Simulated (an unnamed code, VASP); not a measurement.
## CoSi in VASP and in the unnamed code

```
CELL_PARAMETERS angstrom
2.68882 0.00000 0.00000
0.00000 2.68882 0.00000
0.00000 0.00000 2.97603
ATOMIC_POSITIONS crystal
Co 0.00000 0.00000 0.00000
Si 0.50000 0.50000 0.50000
```

Change from the starting cell: stretched by +7 % along [0.0, 0.0, 1.0] at fixed volume; collinear moments without spin-orbit coupling, PAW files.

Alike in both runs: task single point; functional PBE; k mesh 11 × 11 × 10; occupations fermi-dirac, width 0.1 eV; collinear spin.

```csv
,VASP,unnamed code
version,VASP 6.6.1,unnamed code
potentials or method,"VASP PAW PBE potentials, release 64 (Co, Si)","PAW with the unnamed code's default frozen-core files, scalar-relativistic"
plane-wave cutoff (eV),600,420
valence electrons in the cell,13,21
```

```csv
,VASP,unnamed code,unnamed code less VASP
pressure (GPa),0.1,0.3,+0.17
"traceless stress, the component that is largest in VASP (GPa)",-0.59,-0.59,+0.008
net moment per atom (μB),0.20,0.20,+0.005
size of the moment on the site where the two differ most (μB),0.40,0.42,+0.019
```

Site moments also hang on the region over which each program counts them. The functional is the same, so the differences come from potentials, cutoffs and numerics. VASP's potentials hold 13 valence electrons a cell and the unnamed code's 21, so a difference there can come from the potentials and not from the codes.

Time and hardware:

- unnamed code: 4.5 s of wall time on 3 threads of an Arm Neoverse V1, started by `dft run input.yaml --threads 3 --pin off --max-ram 6144MiB --backend cpu --events-out ev --progress --plain --runs-dir out`.

Each time is that of a single run on a shared host, so it is rough. A run may also have computed things that aren't shown. The unnamed code was a development build. These times show the scale of the cost.
